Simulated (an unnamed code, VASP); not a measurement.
# AlNi in VASP and in the unnamed code

```xyz
2
Lattice="2.8600 0.0000 0.0000 0.0000 2.8600 0.0000 0.0000 0.0000 2.8600" Properties=species:S:1:pos:R:3 pbc="T T T"
Ni    0.0000    0.0000    0.0000
Al    1.4300    1.4300    1.4300
```

Alike in both runs: task single point; functional LDA; k mesh 6 × 6 × 6; occupations gaussian, width 0.1 eV; no spin polarisation.

|  | VASP | unnamed code |
| --- | --- | --- |
| version | VASP 6.6.1 | unnamed code |
| potentials or method | VASP PAW LDA potentials, release 64 (Ni, Al), cutoff 600 eV | scalar-relativistic, plane waves, PAW |
| valence electrons in the cell | 13 | 21 |

|  | VASP | unnamed code | unnamed code less VASP |
| --- | --- | --- | --- |
| gap on the k mesh at the Fermi level (eV) | none | none | - |
| pressure (GPa) | -4.4 | -4.9 | -0.42 |

LDA's correlation is that of Perdew and Zunger in VASP and of Perdew and Wang (1992) in the unnamed code. A gap of «none» marks a metal or a gap that the smearing closes. VASP's potentials hold 13 valence electrons a cell and the unnamed code's 21, so a difference there can come from the potentials and not from the codes.

The k mesh is coarse, so the values compare programs but aren't converged.

Cost of the runs:

|  | VASP | unnamed code |
| --- | --- | --- |
| wall time | not given | 2.2 s |
| run on | 1 core | 8 threads |
| processor | Intel Xeon 6975P-C (Granite Rapids) | AMD EPYC (Zen 3) |
| launch command | `mpirun -np 1 vasp_std > vasp.out` | `dft run input.yaml --threads 8 --pin off --max-ram 24576MiB --backend cpu --events-out ev --progress --plain --runs-dir out` |

Each time is that of a single run on a host shared with other jobs, which can slow it. A run may also have computed things that aren't shown. The unnamed code was a development build.
